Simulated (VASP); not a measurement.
# SnSe (I4/mmm) in VASP: a series of runs

The runs below take SnSe through single point, with PBEsol.

Program: VASP 6.6.1. These are calculated values, not measurements. Logs are shortened: lines on timing, memory, paths and dates and some standing lists are left out, and cuts for length are marked.

### 1 The cell of the first run

It takes space group I4/mmm (No. 139, tetragonal). Conventional cell: a = 4.172 Å, b = 4.172 Å, c = 6.020 Å, α = 90.00°, β = 90.00°, γ = 90.00°. Within 3.9 Å of Sn (site symmetry 4/mmm) lie 6 Se at 2.95 to 3.01 Å. Se (site symmetry 4/mmm) has 6 Sn at 2.95 to 3.01 Å within 3.9 Å.

### 2 Single point, PBEsol (equal xx and yy strain of -2 %)

File INCAR:

```
PREC = Accurate
ENCUT = 500
EDIFF = 1E-6
ISMEAR = -1
SIGMA = 0.01
LREAL = False
LASPH = True
NELM = 120
ALGO = Normal
ISIF = 2
LWAVE = False
LCHARG = False
GGA = PS
NBANDS = 17
GGA_COMPAT = False
```

File KPOINTS:

```
regular mesh
0
Gamma
  7 7 7
```

File POSCAR:

```
SnSe
1.0
    0.0000000000      2.9498000000      3.0100000000
    2.9498000000      0.0000000000      3.0100000000
    2.9498000000      2.9498000000      0.0000000000
Sn Se
1 1
Direct
    0.0000000000      0.0000000000      0.0000000000
    0.5000000000      0.5000000000      0.5000000000
```

Potentials or basis: VASP PAW PBE potentials, release 64 (Sn_d, Se).

Run with:

```sh
$ cat potpaw_PBE.64/Sn_d/POTCAR potpaw_PBE.64/Se/POTCAR > POTCAR
$ mpirun -np 1 vasp_std > vasp.out
```

OUTCAR:

```text
PREC = Accurate
   ENCUT = 500
   EDIFF = 1E-6
   ISMEAR = -1
   LREAL = False
   LASPH = True
   NELM = 120
   ISIF = 2
   GGA = PS

 ion  position               nearest neighbor table
   1  0.000  0.000  0.000-   2 2.95   2 2.95   2 2.95   2 2.95   2 3.01   2 3.01
   2  0.500  0.500  0.500-   1 2.95   1 2.95   1 2.95   1 2.95   1 3.01   1 3.01

  LATTYP: Found a body centered tetragonal cell.
 ALAT       =     4.1716471663
 C/A-ratio  =     1.4430750636

  Lattice vectors:

 A1 = (  -2.9498000000,   0.0000000000,   3.0100000000)
 A2 = (   2.9498000000,   0.0000000000,   3.0100000000)
 A3 = (   0.0000000000,   2.9498000000,  -3.0100000000)

Analysis of symmetry for initial positions (statically):
=====================================================================
 Subroutine PRICEL returns:
 Original cell was already a primitive cell.

 Routine SETGRP: Setting up the symmetry group for a
 body centered tetragonal supercell.

 Subroutine GETGRP returns: Found 16 space group operations
 (whereof 16 operations were pure point group operations)
 out of a pool of 16 trial point group operations.

The static configuration has the point symmetry D_4h.

Analysis of symmetry for dynamics (positions and initial velocities):
=====================================================================
 Subroutine PRICEL returns:
 Original cell was already a primitive cell.

 Routine SETGRP: Setting up the symmetry group for a
 body centered tetragonal supercell.

 Subroutine GETGRP returns: Found 16 space group operations
 (whereof 16 operations were pure point group operations)
 out of a pool of 16 trial point group operations.

The dynamic configuration has the point symmetry D_4h.

 Subroutine INISYM returns: Found 16 space group operations
 (whereof 16 operations are pure point group operations),
 and found     1 'primitive' translations

----------------------------------------------------------------------------------------

                                     Primitive cell

  volume of cell :      52.3819

  direct lattice vectors                    reciprocal lattice vectors
     0.000000000  2.949800000  3.010000000    -0.169503017  0.169503017  0.166112957
     2.949800000  0.000000000  3.010000000     0.169503017 -0.169503017  0.166112957
     2.949800000  2.949800000  0.000000000     0.169503017  0.169503017 -0.166112957

  length of vectors
     4.214429978  4.214429978  4.171647166     0.291643721  0.291643721  0.291643721

  position of ions in fractional coordinates (direct lattice)
     0.000000000  0.000000000  0.000000000
     0.500000000  0.500000000  0.500000000

  ion indices of the primitive-cell ions
   primitive index   ion index
                 1           1
                 2           2

----------------------------------------------------------------------------------------

 KPOINTS: regular mesh

Automatic generation of k-mesh.
 Grid dimensions read from file:
 generate k-points for:    7    7    7

 Generating k-lattice:

  Cartesian coordinates                     Fractional coordinates (reciprocal lattice)
    -0.024214717  0.024214717  0.023730422     0.142857143 -0.000000000  0.000000000
     0.024214717 -0.024214717  0.023730422    -0.000000000  0.142857143  0.000000000
     0.024214717  0.024214717 -0.023730422     0.000000000  0.000000000  0.142857143

  Length of vectors
     0.041663389  0.041663389  0.041663389

  Shift w.r.t. Gamma in fractional coordinates (k-lattice)
     0.000000000  0.000000000  0.000000000

 Subroutine IBZKPT returns following result:
 ===========================================

 Found     40 irreducible k-points:

 Following reciprocal coordinates:
            Coordinates               Weight
  0.000000  0.000000  0.000000      1.000000
  0.142857  0.000000  0.000000      8.000000
  0.285714  0.000000  0.000000      8.000000
  0.428571  0.000000  0.000000      8.000000
  0.142857  0.142857  0.000000      2.000000
  0.285714  0.142857  0.000000      8.000000
[... 16 lines left out ...]
  0.428571  0.285714  0.142857      8.000000
 -0.428571  0.285714  0.142857     16.000000
 [... further k-points ...]
   k-points           NKPTS =     40   k-points in BZ     NKDIM =     40   number of bands    NBANDS=     17
   number of dos      NEDOS =    301   number of ions     NIONS =      2
   total plane-waves  NPLWV =  30720
   dimension x,y,z NGX =    32 NGY =   32 NGZ =   30
   dimension x,y,z NGXF=    64 NGYF=   64 NGZF=   60
   ions per type =               1   1
   NGX,Y,Z   is equivalent  to a cutoff of  12.62, 12.62, 11.96 a.u.
   NGXF,Y,Z  is equivalent  to a cutoff of  25.25, 25.25, 23.91 a.u.
 SYSTEM =  unknown system
   PREC   = accura    normal or accurate (medium, high low for compatibility)
   ISTART =      0    job   : 0-new  1-cont  2-samecut
   ICHARG =      2    charge: 1-file 2-atom 10-const
   ISPIN  =      1    spin polarized calculation?
   LNONCOLLINEAR =      F non collinear calculations
   LSORBIT =      F    spin-orbit coupling
   LASPH  =      T    aspherical Exc in radial PAW
   ENCUT  =  500.0 eV  36.75 Ry    6.06 a.u.   7.68  7.68  7.61*2*pi/ulx,y,z
   NELM   =    120;   NELMIN=  2; NELMDL= -5     # of ELM steps
   EDIFF  = 0.1E-05   stopping-criterion for ELM
   LREAL  =      F    real-space projection
   EDIFFG = 0.1E-04   stopping-criterion for IOM
   NSW    =      0    number of steps for IOM
   IBRION =     -1    ionic relax: 0-MD 1-quasi-New 2-CG
   NFREE  =      0    steps in history (QN), initial steepest desc. (CG)
   ISIF   =      2    stress and relaxation
   ISYM   =      2    0-nonsym 1-usesym 2-fastsym
   POTIM  = 0.5000    time-step for ionic-motion
   TEBEG  =    0.0;   TEEND  =   0.0 temperature during run
   PSTRESS=    0.0 pullay stress
   NELECT =      20.0000    total number of electrons
   NUPDOWN=      -1.0000    fix difference up-down
   EMIN   =  10.00;   EMAX   =-10.00  energy-range for DOS
   EFERMI =   0.00;   METHOD = LEGACY
   ISMEAR =    -1;   SIGMA  =   0.01  broadening in eV -4-tet -1-fermi 0-gaus
   EFERMI_NEDOS =   21; number of points for ismear=-14 and -15
   IALGO  =     38    algorithm
   IMIX   =      4    mixing-type and parameters
     AMIX     =   0.40;   BMIX     =  1.00
     AMIX_MAG =   1.60;   BMIX_MAG =  1.00
  volume/ion in A,a.u.               =      26.19       176.75
  Fermi-wavevector in a.u.,A,eV,Ry     =   1.187657  2.244346 19.191407  1.410529
  Thomas-Fermi vector in A             =   2.323803
   LORBIT       =      0    0 simple, 1 ext, 2 COOP (PROOUT), +10 PAW based schemes
   GGA     = PS    functional components
   LHFCALC =     F    Hartree Fock is set to
   AEXX    =    0.0000 exact exchange contribution
   IVDW    =     0    specifies the selected vdW correction
   LEPSILON=     F    determine dielectric tensor
   LRPA    =     F    only Hartree local field effects (RPA)
 non-spin polarized calculation
  energy-cutoff  :      500.00
  volume of cell :       52.38
 maximum number of plane-waves:      1355
   NGX = 15   NGY = 15   NGZ = 15

 number of electron      20.0000004 magnetization

 Free energy of the ion-electron system (eV)
  ---------------------------------------------------
  ext. energy  EPLUGINS =         0.00000000
  ---------------------------------------------------
  free energy    TOTEN  =        -8.97917678 eV

  energy without entropy =       -8.97917678  energy(sigma->0) =       -8.97917678

 E-fermi :   6.2322     XC(G=0):  -9.9589

 val. band max:        5.9700190371   @ k =  -0.2857   0.1429   0.0000
 cond. band min:       6.5074049275   @ k =  -0.2857   0.0000   0.1429
 fundamental gap:      0.5373858904
 Fermi energy:         6.2321676139

 k-point     1 :       0.0000    0.0000    0.0000
  band No.  band energies     occupation
      1     -15.5862      2.00000
      2     -15.5825      2.00000
      3     -15.5825      2.00000
      4     -15.5783      2.00000
      5     -15.5779      2.00000
      6      -8.2629      2.00000
[... 9 lines left out ...]
     16      11.7066      0.00000
     17      13.8899      0.00000

 k-point     2 :       0.1429    0.0000    0.0000
  band No.  band energies     occupation
      1     -15.5874      2.00000
      2     -15.5818      2.00000
      3     -15.5815      2.00000
      4     -15.5782      2.00000
      5     -15.5757      2.00000
      6      -8.1090      2.00000
[... 9 lines left out ...]
     16      12.1866      0.00000
     17      15.2537      0.00000

 k-point     3 :       0.2857    0.0000    0.0000
  band No.  band energies     occupation
      1     -15.5909      2.00000
      2     -15.5857      2.00000
      3     -15.5799      2.00000
      4     -15.5726      2.00000
      5     -15.5693      2.00000
      6      -7.7081      2.00000
[... 9 lines left out ...]
     16      13.4218      0.00000
     17      17.6413      0.00000

 k-point     4 :       0.4286    0.0000    0.0000
  band No.  band energies     occupation
      1     -15.5940      2.00000
      2     -15.5893      2.00000
      3     -15.5789      2.00000
      4     -15.5677      2.00000
      5     -15.5638      2.00000
      6      -7.3005      2.00000
[... 9 lines left out ...]
     16      15.3712      0.00000
     17      16.7170      0.00000
[... 343 lines left out ...]
      1     -15.5897      2.00000
      2     -15.5832      2.00000
      3     -15.5804      2.00000
      4     -15.5742      2.00000
      5     -15.5738      2.00000
      6      -7.8737      2.00000
[... 9 lines left out ...]
     16      13.8742      0.00000
     17      15.1849      0.00000

 k-point    23 :       0.4286    0.2857    0.1429
  band No.  band energies     occupation
      1     -15.6007      2.00000
      2     -15.5803      2.00000
      3     -15.5779      2.00000
      4     -15.5702      2.00000
      5     -15.5691      2.00000
      6      -7.4201      2.00000
[... 9 lines left out ...]
     16      15.9529      0.00000
     17      16.2923      0.00000

 k-point    24 :      -0.4286    0.2857    0.1429
  band No.  band energies     occupation
      1     -15.6023      2.00000
      2     -15.5831      2.00000
      3     -15.5739      2.00000
      4     -15.5707      2.00000
      5     -15.5659      2.00000
      6      -7.0924      2.00000
[... 9 lines left out ...]
     16      16.0041      0.00000
     17      17.6411      0.00000

 [... further k-points ...]
[... 5 lines left out ...]
  --------------------------------------------------------------------------------------
  -------------------------------------------------------------------------------------
  Total        0.3861389      0.3861389     -0.4842428      0.0000000      0.0000000      0.0000000
  in kB       11.8106160     11.8106160    -14.8112629      0.0000000      0.0000000      0.0000000
  external PRESSURE =       2.9366564 kB  Pullay stress =       0.0000000 kB

 VOLUME and BASIS-vectors are now :
 -----------------------------------------------------------------------------
  energy-cutoff  :      500.00
  volume of cell :       52.38
      direct lattice vectors                 reciprocal lattice vectors
     0.000000000  2.949800000  3.010000000    -0.169503017  0.169503017  0.166112957
     2.949800000  0.000000000  3.010000000     0.169503017 -0.169503017  0.166112957
     2.949800000  2.949800000  0.000000000     0.169503017  0.169503017 -0.166112957

 POSITION                                       TOTAL-FORCE (eV/Angst)
 -----------------------------------------------------------------------------------
      0.00000      0.00000      0.00000        -0.000000     -0.000000      0.000000
      2.94980      2.94980      3.01000         0.000000      0.000000      0.000000
 -----------------------------------------------------------------------------------
    total drift:                                0.000000     -0.000000     -0.000000

  FREE ENERGIE OF THE ION-ELECTRON SYSTEM (eV)
  ---------------------------------------------------
  free  energy   TOTEN  =        -8.9791767833 eV

  energy  without entropy=       -8.9791767833  energy(sigma->0) =       -8.97917678
```

Wall time 48 s (1 thread of Intel Xeon 8259CL, shared host); peak memory 0.19 GiB.

What came out:

* Free energy: -8.9792 eV
* Pressure: 0.3 GPa
* Band gap on the k mesh: 0.54 eV (least direct gap 0.56 eV)

Stress tensor (GPa, compression positive):
```
 1.18  0.00  0.00
 0.00  1.18  0.00
 0.00  0.00 -1.48
```

Caveat: the cell differs from its parent crystal (equal xx and yy strain of -2 %); semilocal functionals underestimate gaps, and a narrow one can read as zero; the PAW data sets were made with another functional, which shifts forces and pressure a little; spin-orbit coupling is left out, which moves the levels of the heavy elements.

### 3 Single point, PBEsol (zz strain of -2 %)

File INCAR:

```
SYSTEM = SnSe
  ALGO = Normal
  EDIFF = 1E-6
  ENCUT = 500
  GGA = PS
  GGA_COMPAT = .FALSE.
  ISIF = 2
  ISMEAR = -1
  LASPH = .TRUE.
  LCHARG = .TRUE.
  LELF = .TRUE.
  LREAL = .FALSE.
  LVHAR = .TRUE.
  LWAVE = .FALSE.
  NBANDS = 17
  NELM = 120
  PREC = Accurate
  SIGMA = 0.01
```

File KPOINTS:

```
k-points
0
G
  7 7 7
  0 0 0
```

File POSCAR:

```
SnSe
1.0
    0.0000000000      3.0100000000      2.9498000000
    3.0100000000      0.0000000000      2.9498000000
    3.0100000000      3.0100000000      0.0000000000
Sn Se
1 1
Direct
    0.0000000000      0.0000000000      0.0000000000
    0.5000000000      0.5000000000      0.5000000000
```

Potentials or basis: VASP PAW PBE potentials, release 64 (Sn_d, Se).

Run with:

```sh
$ cat potpaw_PBE.64/Sn_d/POTCAR potpaw_PBE.64/Se/POTCAR > POTCAR
$ mpirun -np 1 vasp_std > vasp.out
```

It took 43 s on 1 thread of Intel Xeon 8259CL, shared host; peak memory 0.19 GiB.

Results (log left out):

- Free energy: -8.9774 eV
- Pressure: -0.8 GPa
- Band gap on the k mesh: 0.62 eV (least direct gap 0.64 eV)

Stress tensor (GPa, compression positive):
```
-1.69  0.00  0.00
 0.00 -1.69  0.00
 0.00  0.00  0.95
```

Levels at points of the mesh, in eV from the valence-band top:
```csv
k point,band 7,band 8,band 9,band 10,band 11,band 12,band 13,band 14
"(0.00, 0.00, 0.00)",-5.03,-2.36,-2.16,-2.16,4.21,4.21,4.71,5.75
```

Caveat: the cell differs from its parent crystal (zz strain of -2 %); semilocal functionals underestimate gaps, and a narrow one can read as zero; the PAW data sets were made with another functional, which shifts forces and pressure a little; spin-orbit coupling is left out, which moves the levels of the heavy elements. A k mesh can miss the band edges.

[end of part 1 of 2]
